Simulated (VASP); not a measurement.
CdSe, 12 atoms in the cell. The structure is cubic, space group Pm-3n (No. 223). The conventional cell has a = 7.617 Å, b = 7.617 Å, c = 7.617 Å, α = 90.00°, β = 90.00°, γ = 90.00°. Cd (site symmetry -4m2) has 4 Se at 2.69 Å within 3.6 Å. Within 3.6 Å of Se (site symmetry -4m2) lie 4 Cd at 2.69 Å. 

| Quantity | Value |
| --- | --- |
| Program | VASP 6.6.1 |
| Task | single point |
| Functional | PBE |
| Potentials or basis | VASP PAW PBE potentials, release 64 (Cd, Se) |
| Cutoff | 500 eV |
| k mesh | 2 × 2 × 2 |
| Occupations | gaussian, width 0.1 eV |
| Spin | no spin polarisation |
| Dipole correction | no |
| Further INCAR settings | ALGO = Normal; EDIFF = 1e-06; NBANDS = 66 |

Potentials or basis: VASP PAW PBE potentials, release 64 (Cd, Se).

Run with:

```console
$ cat potpaw_PBE.64/Cd/POTCAR potpaw_PBE.64/Se/POTCAR > POTCAR
$ mpirun -np 1 vasp_std > vasp.out
```

Hardware: 1 thread of Oxide Virtual Turin-like Processor (shared host).

Question: Estimate the wall time of this run.

Answer: Run time: 3.1 min on 1 thread of Oxide Virtual Turin-like Processor (shared host), peak memory 0.41 GiB. Counts: scf iterations 15, k points 4.
